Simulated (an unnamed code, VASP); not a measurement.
# Two plane-wave programs on La2S

Contents of INCAR:

```
SYSTEM = La2S
PREC = Accurate ; ENCUT = 520
EDIFF = 1E-7 ; ISMEAR = 0
SIGMA = 0.2 ; LREAL = .False.
LASPH = .True. ; NELM = 80
ALGO = Normal ; ISIF = 2
LWAVE = .False. ; LCHARG = .False.
GGA = PE ; NBANDS = 37
```

Contents of KPOINTS:

```
regular mesh
0
Gamma
  6 6 4
  0 0 0
```

File POSCAR:

```
La2S
1.0
   -2.4731522146      2.4731522146     -3.4867883620
    2.4731522146      2.4731522146     -3.4867883620
    0.0000000000     -4.9463044292     -6.9735767240
La S
4 2
Direct
    0.1250000000      0.1250000000      0.6250000000
    0.6250000000      0.6250000000      0.1250000000
    0.3750000000      0.3750000000      0.8750000000
    0.8750000000      0.8750000000      0.3750000000
    0.7500000000      0.7500000000      0.7500000000
    0.2500000000      0.2500000000      0.2500000000
```

Input for the unnamed code:

```yaml
crystal:
  lattice:
    - [-2.4731522146, 2.4731522146, -3.486788362]
    - [2.4731522146, 2.4731522146, -3.486788362]
    - [0.0, -4.9463044292, -6.973576724]
  atoms:
    - { symbol: La, position: [0.125, 0.125, 0.625] }
    - { symbol: La, position: [0.625, 0.625, 0.125] }
    - { symbol: La, position: [0.375, 0.375, 0.875] }
    - { symbol: La, position: [0.875, 0.875, 0.375] }
    - { symbol: S, position: [0.75, 0.75, 0.75] }
    - { symbol: S, position: [0.25, 0.25, 0.25] }
basis:
  ecutwfc: 420
kpoints:
  mp_grid: { grid: [6, 6, 4] }
hamiltonian:
  xc: pbe
scf:
  occupations: { method: gaussian, width: 0.2 }
  lower_state_search: "off"
output:
  forces: true
  stress: true
  eigenvalues: true
```

Alike in both runs: task single point; functional PBE; k mesh 6 × 6 × 4; occupations gaussian, width 0.2 eV; no spin polarisation.

|  | VASP | unnamed code |
| --- | --- | --- |
| version | VASP 6.6.1 | unnamed code |
| potentials or method | VASP PAW PBE potentials, release 64 (La, S) | scalar-relativistic, plane waves, PAW |
| plane-wave cutoff (eV) | 520 | 420 |
| valence electrons in the cell | 56 | 56 |

|  | VASP | unnamed code | unnamed code less VASP |
| --- | --- | --- | --- |
| gap on the k mesh at the Fermi level (eV) | none | none | - |
| pressure (GPa) | -0.1 | 0.0 | +0.08 |
| traceless stress, the component that is largest in VASP (GPa) | 0.08 | 0.07 | -0.002 |

A gap of «none» marks a metal or a gap that the smearing closes. With one functional, cell and mesh, what is left measures potentials, basis and numerics.

Spin-orbit coupling is off throughout.

How long it took:

|  | unnamed code | VASP |
| --- | --- | --- |
| wall time | 21 s | not given |
| run on | 1 thread | 1 core |
| processor | Arm Neoverse V1 | Intel Xeon 6975P-C (Granite Rapids) |
| launch command | `dft run input.yaml --threads 1 --pin off --max-ram 2560MiB --backend cpu --events-out ev --progress --plain --runs-dir out` | `mpirun -np 1 vasp_std > vasp.out` |

Each time is that of a single run on a shared host, so it is rough. A time includes anything else that the run computed. The unnamed code was a development build.
